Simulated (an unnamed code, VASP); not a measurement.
**Two plane-wave programs on TeWSe**

INCAR

```
ALGO     = Normal         # electronic algorithm
DIPOL    = 0.5 0.5 0.424
EDIFF    = 1E-6           # SCF threshold, eV
ENCUT    = 400            # plane-wave cutoff, eV
GGA      = PS             # functional
GGA_COMPAT= F            
IDIPOL   = 3            
ISIF     = 2              # what is computed and relaxed
ISMEAR   = 0              # smearing method
IVDW     = 12             # dispersion correction
LASPH    = T              # aspherical terms in the spheres
LCHARG   = T              # write CHGCAR
LDIPOL   = T            
LELF     = T              # ELF
LREAL    = F              # projectors in reciprocal space
LVACPOTAV= T            
LVHAR    = T            
LWAVE    = F              # write WAVECAR
NBANDS   = 20             # bands
NELM     = 120            # most SCF steps
NELMDL   = -8           
PREC     = Accurate       # precision mode
SIGMA    = 0.04           # smearing width, eV
```

KPOINTS

```
k-points
0
Gamma
  12 12 1
```

File POSCAR:

```
TeWSe
1.0
    3.3499583702      0.0000000000      0.0000000000
   -1.6749791851      2.9011490502      0.0000000000
    0.0000000000      0.0000000000     21.6800000000
Se W Te
1 1 1
Direct
    0.6666666667      0.3333333333      0.3445810147
    0.3333333333      0.6666666667      0.4196070236
    0.6666666667      0.3333333333      0.5063670133
```

Input for the unnamed code:

```yaml
crystal:
  lattice:
    - [3.3499583702, 0.0, 0.0]
    - [-1.6749791851, 2.9011490502, 0.0]
    - [0.0, 0.0, 21.68]
  atoms:
    - { symbol: Se, position: [0.6666666667, 0.3333333333, 0.3445810147] }
    - { symbol: W, position: [0.3333333333, 0.6666666667, 0.4196070236] }
    - { symbol: Te, position: [0.6666666667, 0.3333333333, 0.5063670133] }
basis:
  ecutwfc: 420
kpoints:
  mp_grid: { grid: [12, 12, 1] }
hamiltonian:
  xc: pbesol
  dispersion: d3bj
  pseudopotentials: { kind: paw, paw: { folder: soft_1 } }
scf:
  occupations: { method: gaussian, width: 0.04 }
  n_extra_bands: 7
  max_iter: 160
output:
  forces: true
  eigenvalues: true
efield:
  axis: 3
  dipole_correction: true
```

Alike in both runs: task single point; functional PBEsol; dispersion D3(BJ); k mesh 12 × 12 × 1; occupations gaussian, width 0.04 eV; no spin polarisation.

|  | VASP | unnamed code |
| --- | --- | --- |
| version | VASP 6.6.1 | unnamed code |
| potentials or method | VASP PAW PBE potentials, release 64 (Se, W_sv, Te), cutoff 400 eV | scalar-relativistic, plane waves, PAW |
| valence electrons in the cell | 26 | 46 |

|  | VASP | unnamed code | unnamed code less VASP |
| --- | --- | --- | --- |
| gap on the k mesh at the Fermi level (eV) | 1.50 | 1.49 | -0.003 |
| least direct gap on the mesh (eV) | 1.62 | 1.62 | +0.004 |
| rms of the force components (eV/Å) | 0.028 | 0.026 | -0.0026 |

VASP's potentials were made for PBE, not for PBEsol, and the unnamed code warns of the same on its side. Atom by atom the forces differ by 0.024 eV/Å (rms over components). VASP's potentials hold 26 valence electrons a cell and the unnamed code's 46, so a difference there can come from the potentials and not from the codes.

Neither program's run includes spin-orbit coupling.

How long it took:

|  | unnamed code | VASP |
| --- | --- | --- |
| wall time | 8.2 s | not given |
| run on | 2 threads | 1 core |
| processor | Arm Neoverse V2 | Intel Xeon Platinum 8488C (Sapphire Rapids) |
| launch command | `dft run input.yaml --threads 2 --pin off --max-ram 5120MiB --backend cpu --events-out ev --progress --plain --runs-dir out` | `mpirun -np 1 vasp_std > vasp.out` |

Each time is that of a single run on a host shared with other jobs, which can slow it. A time includes anything else that the run computed. The unnamed code was a development build.
